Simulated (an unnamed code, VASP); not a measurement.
## One calculation of CaTlSnH, two programs

```
CELL_PARAMETERS angstrom
2.26381 3.86865 -0.05342
-2.24644 3.85863 -0.02240
-0.03514 -0.04959 5.09931
ATOMIC_POSITIONS crystal
H 0.66958 0.66777 0.96429
Sn 0.34501 0.31875 0.44658
Tl 0.65639 0.68382 0.62444
Ca 0.01817 0.99054 0.99667
```

Alike in both runs: task single point; functional PBE0; k mesh 3 × 3 × 2; occupations methfessel-paxton of order 1, width 0.0484 eV; no spin polarisation.

|  | VASP | unnamed code |
| --- | --- | --- |
| version | VASP 6.6.1 | unnamed code |
| potentials or method | VASP PAW PBE potentials, release 64 (H, Sn_d, Tl_d, Ca_sv) | PAW plane waves |
| plane-wave cutoff (eV) | 400 | 420 |
| valence electrons in the cell | 38 | 38 |

|  | VASP | unnamed code | unnamed code less VASP |
| --- | --- | --- | --- |
| pressure (GPa) | 5.7 | 5.9 | +0.25 |
| traceless stress, the component that is largest in VASP (GPa) | 3.08 | 3.02 | -0.060 |
| rms of the force components (eV/Å) | 0.894 | 0.888 | -0.0065 |

Atom by atom the forces differ by 0.009 eV/Å (rms over components). With one functional, cell and mesh, what is left measures potentials, basis and numerics. The unnamed code's warnings: filled band counts differ across k points, stress exchange threshold loose, stress scf threshold loose.

The k mesh is coarse, so the values compare programs but aren't converged. Neither program's run includes spin-orbit coupling.
